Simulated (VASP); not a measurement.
# Cl (Fd-3m) in VASP: single point with PBE

Aim: the single point of Cl with PBE.

All numbers are computed with VASP 6.6.1; they aren't measurements. Logs are shortened: lines on timing, memory, paths and dates and some standing lists are left out, and cuts for length are marked.

**1. The cell of the first run**

Symmetry: Fd-3m, No. 227, cubic system. The conventional cell has a = 6.362 Å, b = 6.362 Å, c = 6.362 Å, α = 90.00°, β = 90.00°, γ = 90.00°. Within 3.6 Å of Cl (site symmetry -43m) lie 4 Cl at 2.75 Å.

**2. Single point, PBE**

Input file INCAR:

```
ALGO = Normal
EDIFF = 1E-6
ENCUT = 500
GGA = PE
GGA_COMPAT = F
ISIF = 2
ISMEAR = -1
LASPH = T
LCHARG = F
LREAL = F
LWAVE = F
NBANDS = 14
NELM = 120
PREC = Accurate
SIGMA = 0.08
```

Input file KPOINTS:

```
k-points
0
Gamma
  14 14 14
```

Input file POSCAR:

```
Cl
1.0
    0.0000000000      3.1809943143      3.1809943143
    3.1809943143      0.0000000000      3.1809943143
    3.1809943143      3.1809943143      0.0000000000
Cl
2
Direct
    0.0000000000      0.0000000000      0.0000000000
    0.2500000000      0.2500000000      0.2500000000
```

Potentials or basis: VASP PAW PBE potentials, release 64 (Cl).

Command:

```sh
$ cat potpaw_PBE.64/Cl/POTCAR > POTCAR
$ mpirun -np 1 vasp_std > vasp.out
```

OUTCAR:

```text
EDIFF = 1E-6
   ENCUT = 500
   GGA = PE
   ISIF = 2
   ISMEAR = -1
   LASPH = T
   LREAL = F
   NELM = 120
   PREC = Accurate

 ion  position               nearest neighbor table
   1  0.000  0.000  0.000-
   2  0.250  0.250  0.250-

  LATTYP: Found a face centered cubic cell.
 ALAT       =     6.3619886286

  Lattice vectors:

 A1 = (   0.0000000000,   3.1809943143,   3.1809943143)
 A2 = (   3.1809943143,   0.0000000000,   3.1809943143)
 A3 = (   3.1809943143,   3.1809943143,   0.0000000000)

Analysis of symmetry for initial positions (statically):
=====================================================================
 Subroutine PRICEL returns:
 Original cell was already a primitive cell.

 Routine SETGRP: Setting up the symmetry group for a
 face centered cubic supercell.

 Subroutine GETGRP returns: Found 48 space group operations
 (whereof 24 operations were pure point group operations)
 out of a pool of 48 trial point group operations.

The static configuration has the point symmetry T_d .
 The point group associated with its full space group is O_h .

Analysis of symmetry for dynamics (positions and initial velocities):
=====================================================================
 Subroutine PRICEL returns:
 Original cell was already a primitive cell.

 Routine SETGRP: Setting up the symmetry group for a
 face centered cubic supercell.

 Subroutine GETGRP returns: Found 48 space group operations
 (whereof 24 operations were pure point group operations)
 out of a pool of 48 trial point group operations.

The dynamic configuration has the point symmetry T_d .
 The point group associated with its full space group is O_h .

 Subroutine INISYM returns: Found 48 space group operations
 (whereof 24 operations are pure point group operations),
 and found     1 'primitive' translations

----------------------------------------------------------------------------------------

                                     Primitive cell

  volume of cell :      64.3752

  direct lattice vectors                    reciprocal lattice vectors
     0.000000000  3.180994314  3.180994314    -0.157183557  0.157183557  0.157183557
     3.180994314  0.000000000  3.180994314     0.157183557 -0.157183557  0.157183557
     3.180994314  3.180994314  0.000000000     0.157183557  0.157183557 -0.157183557

  length of vectors
     4.498605301  4.498605301  4.498605301     0.272249906  0.272249906  0.272249906

  position of ions in fractional coordinates (direct lattice)
[... 83 lines left out ...]
   IBRION =     -1    ionic relax: 0-MD 1-quasi-New 2-CG
   NFREE  =      0    steps in history (QN), initial steepest desc. (CG)
   ISIF   =      2    stress and relaxation
   ISYM   =      2    0-nonsym 1-usesym 2-fastsym
   POTIM  = 0.5000    time-step for ionic-motion
   TEBEG  =    0.0;   TEEND  =   0.0 temperature during run
   PSTRESS=    0.0 pullay stress
   NELECT =      14.0000    total number of electrons
   NUPDOWN=      -1.0000    fix difference up-down
   EMIN   =  10.00;   EMAX   =-10.00  energy-range for DOS
   EFERMI =   0.00;   METHOD = LEGACY
   ISMEAR =    -1;   SIGMA  =   0.08  broadening in eV -4-tet -1-fermi 0-gaus
   EFERMI_NEDOS =   21; number of points for ismear=-14 and -15
   IALGO  =     38    algorithm
   IMIX   =      4    mixing-type and parameters
     AMIX     =   0.40;   BMIX     =  1.00
     AMIX_MAG =   1.60;   BMIX_MAG =  1.00
  volume/ion in A,a.u.               =      32.19       217.21
  Fermi-wavevector in a.u.,A,eV,Ry     =   0.984490  1.860416 13.187045  0.969220
  Thomas-Fermi vector in A             =   2.115727
   LORBIT       =      0    0 simple, 1 ext, 2 COOP (PROOUT), +10 PAW based schemes
   GGA     = PE    functional components
   LHFCALC =     F    Hartree Fock is set to
   AEXX    =    0.0000 exact exchange contribution
   IVDW    =     0    specifies the selected vdW correction
   LEPSILON=     F    determine dielectric tensor
   LRPA    =     F    only Hartree local field effects (RPA)
 non-spin polarized calculation
  energy-cutoff  :      500.00
  volume of cell :       64.38
 maximum number of plane-waves:      1660
 NGX is ok and might be reduce to    36
   NGX = 17   NGY = 17   NGZ = 17

 number of electron      13.9999997 magnetization

 Free energy of the ion-electron system (eV)
  ---------------------------------------------------
  ext. energy  EPLUGINS =         0.00000000
  ---------------------------------------------------
  free energy    TOTEN  =        -2.02119153 eV

  energy without entropy =       -1.92220009  energy(sigma->0) =       -1.97169581

 E-fermi :  -0.9083     XC(G=0):  -7.2432

 val. band max:       -0.9165312926   @ k =   0.4286   0.2857   0.0714
 cond. band min:      -0.9071147212   @ k =  -0.2143   0.3571   0.1429
 fundamental gap:      0.0094165714
 Fermi energy:        -0.9083371587

 k-point     1 :       0.0000    0.0000    0.0000
  band No.  band energies     occupation
      1     -16.2330      2.00000
      2     -13.5873      2.00000
      3      -3.7768      2.00000
      4      -3.7768      2.00000
      5      -3.7768      2.00000
      6      -1.8239      1.99998
      7      -1.8239      1.99998
      8      -1.8239      1.99998
      9       5.4997      0.00000
     10       9.5839      0.00000
     11       9.5839      0.00000
     12      11.2156      0.00000
     13      11.2156      0.00000
     14      11.2156      0.00000
[... 377 lines left out ...]
      1     -15.9434      2.00000
      2     -14.0015      2.00000
      3      -4.2669      2.00000
      4      -4.1947      2.00000
      5      -3.5823      2.00000
      6      -1.9765      2.00000
      7      -1.2631      1.97654
      8      -1.2178      1.95906
      9       6.7653      0.00000
     10       8.1069      0.00000
     11       9.8574      0.00000
     12      11.2453      0.00000
     13      11.6895      0.00000
     14      12.0923      0.00000

 [... further k-points ...]
[... 5 lines left out ...]
  --------------------------------------------------------------------------------------
  -------------------------------------------------------------------------------------
  Total        0.3804985      0.3804985      0.3804985      0.0000000      0.0000000     -0.0000000
  in kB        9.4698892      9.4698892      9.4698892      0.0000000      0.0000000     -0.0000000
  external PRESSURE =       9.4698892 kB  Pullay stress =       0.0000000 kB

 VOLUME and BASIS-vectors are now :
 -----------------------------------------------------------------------------
  energy-cutoff  :      500.00
  volume of cell :       64.38
      direct lattice vectors                 reciprocal lattice vectors
     0.000000000  3.180994314  3.180994314    -0.157183557  0.157183557  0.157183557
     3.180994314  0.000000000  3.180994314     0.157183557 -0.157183557  0.157183557
     3.180994314  3.180994314  0.000000000     0.157183557  0.157183557 -0.157183557

 POSITION                                       TOTAL-FORCE (eV/Angst)
 -----------------------------------------------------------------------------------
      0.00000      0.00000      0.00000        -0.000000      0.000000      0.000000
      1.59050      1.59050      1.59050         0.000000     -0.000000     -0.000000
 -----------------------------------------------------------------------------------
    total drift:                                0.000000      0.000000      0.000000

  FREE ENERGIE OF THE ION-ELECTRON SYSTEM (eV)
  ---------------------------------------------------
  free  energy   TOTEN  =        -2.0211915349 eV

  energy  without entropy=       -1.9222000869  energy(sigma->0) =       -1.97169581
```

It took 65 s on 1 thread of Intel Xeon 8481C, shared host; peak memory 0.23 GiB.

What came out:

```
Free energy            : -2.0212 eV
Pressure               : 0.9 GPa
Band gap on the k mesh : zero (bands 7 and 8 overlap by 1.28 eV)
```
